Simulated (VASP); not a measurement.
Input of a VASP 6.6.1 run:

The input INCAR:

```
  PREC = Accurate
  ENCUT = 500
  EDIFF = 1E-6
  ISMEAR = 0
  SIGMA = 0.2
  LREAL = False
  LASPH = True
  NELM = 120
  ALGO = Normal
  ISIF = 2
  LWAVE = False
  LCHARG = False
  GGA = PE
  NBANDS = 42
  GGA_COMPAT = False
```

The input KPOINTS:

```
Automatic mesh
0
Gamma
  3 3 3
```

File POSCAR:

```
Ga3As4Se
1.0
   -4.0807344329      4.0807344329      3.6409312461
    4.0807344329     -4.0807344329      3.6409312461
    4.0807344329      4.0807344329     -3.6409312461
Ga As Se
3 4 1
Direct
    0.7500000000      0.2500000000      0.5000000000
    0.2500000000      0.7500000000      0.5000000000
    0.5000000000      0.5000000000      0.0000000000
    0.5000000000      0.1995432223      0.6995432223
    0.5000000000      0.8004567777      0.3004567777
    0.1995432223      0.5000000000      0.6995432223
    0.8004567777      0.5000000000      0.3004567777
    0.0000000000      0.0000000000      0.0000000000
```

Potentials or basis: VASP PAW PBE potentials, release 64 (Ga_d, As, Se).

The run is started by

```console
$ cat potpaw_PBE.64/Ga_d/POTCAR potpaw_PBE.64/As/POTCAR potpaw_PBE.64/Se/POTCAR > POTCAR
$ mpirun -np 1 vasp_std > vasp.out
```

Problem. Estimate the largest force.

Solution. 0.034 eV/Å.

Problem. Predict the band gap on the k mesh.

Solution. Zero (an odd number of electrons rules out a gap without spin polarisation).

Problem. Predict the pressure.

Solution. 0.1 GPa.

Forces in eV/Å, atoms in the order of the input:
```
Ga   0.000  0.000  0.000
Ga   0.000  0.000  0.000
Ga   0.000  0.000  0.000
As   0.034  0.000  0.000
As  -0.034  0.000  0.000
As   0.000  0.034  0.000
As   0.000 -0.034  0.000
Se   0.000  0.000  0.000
```

Caveat: the k points lie up to 0.39 Å⁻¹ apart, too coarse for converged energies and pressures of a metal; an odd number of electrons without spin polarisation forces a metal; a magnetic or distorted state may lie lower.

Cost: the PBE single point behind this (8 atoms in its input) needed 76 s of wall time on one MPI rank of Intel Xeon (Emerald Rapids). The host was shared, so the time is rough.
